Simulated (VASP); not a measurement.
# Se (Pm-3m) in VASP: relaxation of cell and atoms with LDA

Aim: the relaxation of cell and atoms of Se with LDA.

Everything below comes from runs of VASP 6.6.1. Logs are shortened: lines on timing, memory, paths and dates and some standing lists are left out, and cuts for length are marked.

**1. The cell of the first run**

It takes space group Pm-3m (No. 221, cubic). The conventional cell has a = 2.811 Å, b = 2.811 Å, c = 2.811 Å, α = 90.00°, β = 90.00°, γ = 90.00°. Se (site symmetry m-3m) has 6 Se at 2.81 Å within 3.7 Å.

This isn't the form of Se at room conditions, which is trigonal, of chains.

**2. Relaxation of cell and atoms, LDA**

Contents of INCAR:

```
SYSTEM = Se
PREC = Accurate
ENCUT = 500
EDIFF = 1E-7
ISMEAR = -1
SIGMA = 0.1
LREAL = .FALSE.
LASPH = .TRUE.
NELM = 120
ALGO = Normal
ISIF = 3
LWAVE = .FALSE.
LCHARG = .FALSE.
GGA = CA
IBRION = 2
NSW = 80
EDIFFG = -0.01
GGA_COMPAT = .FALSE.
NELMIN = 4
```

Contents of KPOINTS:

```
regular mesh
0
G
  4 4 4
  0 0 0
```

Contents of POSCAR:

```
Se
1.0
    2.8105630000      0.0000000000      0.0000000000
    0.0000000000      2.8105630000      0.0000000000
    0.0000000000      0.0000000000      2.8105630000
Se
1
Direct
    0.0000000000      0.0000000000      0.0000000000
```

Potentials or basis: VASP PAW LDA potentials, release 64 (Se).

Run with:

```bash
cat potpaw_LDA.64/Se/POTCAR > POTCAR
mpirun -np 1 vasp_std > vasp.out
```

OUTCAR:

```text
SYSTEM = Se
   PREC = Accurate
   ENCUT = 500
   EDIFF = 1E-7
   ISMEAR = -1
   LREAL = .FALSE.
   LASPH = .TRUE.
   NELM = 120
   ISIF = 3
   GGA = CA
   IBRION = 2
   NSW = 80
   EDIFFG = -0.01
   NELMIN = 4

 ion  position               nearest neighbor table
   1  0.000  0.000  0.000-

  LATTYP: Found a simple cubic cell.
 ALAT       =     2.8105630000

  Lattice vectors:

 A1 = (   2.8105630000,   0.0000000000,   0.0000000000)
 A2 = (   0.0000000000,   2.8105630000,   0.0000000000)
 A3 = (   0.0000000000,   0.0000000000,   2.8105630000)

Analysis of symmetry for initial positions (statically):
=====================================================================
 Subroutine PRICEL returns:
 Original cell was already a primitive cell.

 Routine SETGRP: Setting up the symmetry group for a
 simple cubic supercell.

 Subroutine GETGRP returns: Found 48 space group operations
 (whereof 48 operations were pure point group operations)
 out of a pool of 48 trial point group operations.

The static configuration has the point symmetry O_h .

Analysis of symmetry for dynamics (positions and initial velocities):
=====================================================================
 Subroutine PRICEL returns:
 Original cell was already a primitive cell.

 Routine SETGRP: Setting up the symmetry group for a
 simple cubic supercell.

 Subroutine GETGRP returns: Found 48 space group operations
 (whereof 48 operations were pure point group operations)
 out of a pool of 48 trial point group operations.

The dynamic configuration has the point symmetry O_h .

 Subroutine INISYM returns: Found 48 space group operations
 (whereof 48 operations are pure point group operations),
 and found     1 'primitive' translations

----------------------------------------------------------------------------------------

                                     Primitive cell

  volume of cell :      22.2014

  direct lattice vectors                    reciprocal lattice vectors
     2.810563000  0.000000000  0.000000000     0.355800599  0.000000000  0.000000000
     0.000000000  2.810563000  0.000000000     0.000000000  0.355800599  0.000000000
     0.000000000  0.000000000  2.810563000     0.000000000  0.000000000  0.355800599

  length of vectors
     2.810563000  2.810563000  2.810563000     0.355800599  0.355800599  0.355800599

  position of ions in fractional coordinates (direct lattice)
     0.000000000  0.000000000  0.000000000

  ion indices of the primitive-cell ions
   primitive index   ion index
                 1           1

----------------------------------------------------------------------------------------

 KPOINTS: regular mesh

Automatic generation of k-mesh.
 Grid dimensions read from file:
 generate k-points for:    4    4    4

 Generating k-lattice:

  Cartesian coordinates                     Fractional coordinates (reciprocal lattice)
     0.088950150  0.000000000  0.000000000     0.250000000  0.000000000  0.000000000
     0.000000000  0.088950150  0.000000000     0.000000000  0.250000000  0.000000000
     0.000000000  0.000000000  0.088950150     0.000000000  0.000000000  0.250000000

  Length of vectors
     0.088950150  0.088950150  0.088950150

  Shift w.r.t. Gamma in fractional coordinates (k-lattice)
     0.000000000  0.000000000  0.000000000

 Subroutine IBZKPT returns following result:
 ===========================================

 Found     10 irreducible k-points:

 Following reciprocal coordinates:
            Coordinates               Weight
  0.000000  0.000000  0.000000      1.000000
  0.250000  0.000000  0.000000      6.000000
  0.500000  0.000000  0.000000      3.000000
  0.250000  0.250000  0.000000     12.000000
  0.500000  0.250000  0.000000     12.000000
  0.500000  0.500000  0.000000      3.000000
  0.250000  0.250000  0.250000      8.000000
  0.500000  0.250000  0.250000     12.000000
  0.500000  0.500000  0.250000      6.000000
  0.500000  0.500000  0.500000      1.000000
   k-points           NKPTS =     10   k-points in BZ     NKDIM =     10   number of bands    NBANDS=      7
   number of dos      NEDOS =    301   number of ions     NIONS =      1
   total plane-waves  NPLWV =   8000
   dimension x,y,z NGX =    20 NGY =   20 NGZ =   20
   dimension x,y,z NGXF=    40 NGYF=   40 NGZF=   40
   ions per type =               1
   NGX,Y,Z   is equivalent  to a cutoff of  11.83, 11.83, 11.83 a.u.
   NGXF,Y,Z  is equivalent  to a cutoff of  23.66, 23.66, 23.66 a.u.
 SYSTEM =  Se
   PREC   = accura    normal or accurate (medium, high low for compatibility)
   ISTART =      0    job   : 0-new  1-cont  2-samecut
   ICHARG =      2    charge: 1-file 2-atom 10-const
   ISPIN  =      1    spin polarized calculation?
   LNONCOLLINEAR =      F non collinear calculations
   LSORBIT =      F    spin-orbit coupling
   LASPH  =      T    aspherical Exc in radial PAW
   ENCUT  =  500.0 eV  36.75 Ry    6.06 a.u.   5.12  5.12  5.12*2*pi/ulx,y,z
   NELM   =    120;   NELMIN=  4; NELMDL= -5     # of ELM steps
   EDIFF  = 0.1E-06   stopping-criterion for ELM
   LREAL  =      F    real-space projection
   EDIFFG = -.1E-01   stopping-criterion for IOM
   NSW    =     80    number of steps for IOM
   IBRION =      2    ionic relax: 0-MD 1-quasi-New 2-CG
   NFREE  =      1    steps in history (QN), initial steepest desc. (CG)
   ISIF   =      3    stress and relaxation
   ISYM   =      2    0-nonsym 1-usesym 2-fastsym
   POTIM  = 0.5000    time-step for ionic-motion
   TEBEG  =    0.0;   TEEND  =   0.0 temperature during run
   PSTRESS=    0.0 pullay stress
   NELECT =       6.0000    total number of electrons
   NUPDOWN=      -1.0000    fix difference up-down
   EMIN   =  10.00;   EMAX   =-10.00  energy-range for DOS
   EFERMI =   0.00;   METHOD = LEGACY
   ISMEAR =    -1;   SIGMA  =   0.10  broadening in eV -4-tet -1-fermi 0-gaus
   EFERMI_NEDOS =   21; number of points for ismear=-14 and -15
   IALGO  =     38    algorithm
   IMIX   =      4    mixing-type and parameters
     AMIX     =   0.40;   BMIX     =  1.00
     AMIX_MAG =   1.60;   BMIX_MAG =  1.00
  volume/ion in A,a.u.               =      22.20       149.82
  Fermi-wavevector in a.u.,A,eV,Ry     =   1.058438  2.000157 15.242473  1.120290
  Thomas-Fermi vector in A             =   2.193747
   LORBIT       =      0    0 simple, 1 ext, 2 COOP (PROOUT), +10 PAW based schemes
   GGA     = CA    functional components
   LHFCALC =     F    Hartree Fock is set to
   AEXX    =    0.0000 exact exchange contribution
   IVDW    =     0    specifies the selected vdW correction
   LEPSILON=     F    determine dielectric tensor
   LRPA    =     F    only Hartree local field effects (RPA)
 conjugate gradient relaxation of ions
 non-spin polarized calculation
  energy-cutoff  :      500.00
  volume of cell :       22.20
 maximum number of plane-waves:       587
   NGX = 11   NGY = 11   NGZ = 11

--------------------------------------- Ionic step        1  -------------------------------------------

 number of electron       5.9999997 magnetization

 Free energy of the ion-electron system (eV)
  ---------------------------------------------------
  ext. energy  EPLUGINS =         0.00000000
  ---------------------------------------------------
  free energy    TOTEN  =        -4.12970146 eV

  energy without entropy =       -4.09527545  energy(sigma->0) =       -4.11248846

 E-fermi :   3.9283     XC(G=0): -10.2423

 val. band max:        3.7113577206   @ k =   0.5000   0.2500   0.2500
 cond. band min:       4.0279165126   @ k =   0.5000   0.2500   0.2500
 fundamental gap:      0.3165587919
 Fermi energy:         3.9282559345

 k-point     1 :       0.0000    0.0000    0.0000
  band No.  band energies     occupation
      1     -11.2707      2.00000
      2       6.3230      0.00000
      3       6.3230      0.00000
      4       6.3230      0.00000
      5      12.6636      0.00000
      6      12.7066      0.00000
      7      12.7066      0.00000

 k-point     2 :       0.2500    0.0000    0.0000
  band No.  band energies     occupation
      1     -10.4196      2.00000
      2       1.2446      2.00000
      3       6.9647      0.00000
      4       6.9647      0.00000
      5      13.5756      0.00000
      6      13.7486      0.00000
      7      18.9864      0.00000
[... 135 lines left out ...]
 POSITION                                       TOTAL-FORCE (eV/Angst)
 -----------------------------------------------------------------------------------
      0.00000      0.00000      0.00000         0.000000      0.000000      0.000000
 -----------------------------------------------------------------------------------
    total drift:                               -0.000000     -0.000000      0.000000

  FREE ENERGIE OF THE ION-ELECTRON SYSTEM (eV)
  ---------------------------------------------------
  free  energy   TOTEN  =        -4.1544650420 eV

  energy  without entropy=       -4.1345870168  energy(sigma->0) =       -4.14452603

--------------------------------------- Ionic step        3  -------------------------------------------

 number of electron       6.0000004 magnetization

 Free energy of the ion-electron system (eV)
  ---------------------------------------------------
  ext. energy  EPLUGINS =         0.00000000
  ---------------------------------------------------
  free energy    TOTEN  =        -4.16104942 eV

  energy without entropy =       -4.13809846  energy(sigma->0) =       -4.14957394

 E-fermi :   4.9489     XC(G=0): -10.5821

 val. band max:        4.5864948207   @ k =   0.5000   0.2500   0.2500
 cond. band min:       5.0921497686   @ k =   0.5000   0.2500   0.2500
 fundamental gap:      0.5056549479
 Fermi energy:         4.9489154475

 k-point     1 :       0.0000    0.0000    0.0000
  band No.  band energies     occupation
      1     -10.9922      2.00000
      2       7.4685      0.00000
      3       7.4685      0.00000
      4       7.4685      0.00000
      5      13.5913      0.00000
      6      13.5913      0.00000
      7      14.1465      0.00000

 k-point     2 :       0.2500    0.0000    0.0000
  band No.  band energies     occupation
      1     -10.0448      2.00000
      2       1.8904      2.00000
      3       8.1944      0.00000
      4       8.1944      0.00000
      5      14.5153      0.00000
      6      15.0999      0.00000
      7      20.6270      0.00000
[... 100 lines left out ...]
 POSITION                                       TOTAL-FORCE (eV/Angst)
 -----------------------------------------------------------------------------------
      0.00000      0.00000      0.00000         0.000000      0.000000      0.000000
 -----------------------------------------------------------------------------------
    total drift:                               -0.000000     -0.000000      0.000000

  FREE ENERGIE OF THE ION-ELECTRON SYSTEM (eV)
  ---------------------------------------------------
  free  energy   TOTEN  =        -4.1610494179 eV

  energy  without entropy=       -4.1380984583  energy(sigma->0) =       -4.14957394

 reached required accuracy - stopping structural energy minimisation
```

Run time: 3.9 s. Hardware: 1 thread of Intel Xeon 8481C, shared host; peak memory 0.12 GiB.

Results:

| Property | Result |
| --- | --- |
| Free energy | -4.1610 eV |
| Relaxed volume | 20.52 Å³/atom |
| Relaxed cell | a = 2.738 Å, b = 2.738 Å, c = 2.738 Å, α = 90.00°, β = 90.00°, γ = 90.00° |
| Space group after relaxing (to 0.1 Å) | Pm-3m (No. 221) |
| Energy gained by relaxing | 31.3 meV/atom |
| Ionic steps | 3 |
| Pressure after relaxing | 0.0 GPa |
| Band gap on the k mesh | zero (bands 3 and 4 overlap by 6.87 eV) |

Step by step:
| step | energy change (eV) | largest force (eV/Å) | pressure (GPa) | volume (Å³) |
| --- | --- | --- | --- | --- |
| 1 | 0.0000 | 0.0000 | -5.51 | 22.20 |
| 2 | -0.0248 | 0.0000 | 3.19 | 19.84 |
| 3 | -0.0313 | 0.0000 | -0.01 | 20.52 |

Final structure:
```
CELL_PARAMETERS angstrom
2.73786 0.00000 0.00000
0.00000 2.73786 0.00000
0.00000 0.00000 2.73786
ATOMIC_POSITIONS crystal
Se 0.00000 0.00000 0.00000
```

Caveat: the k points lie up to 0.57 Å⁻¹ apart in the final cell, too coarse for converged energies and pressures of a metal.

The gap in the log of VASP goes by the Fermi energy; the results here count the filled bands.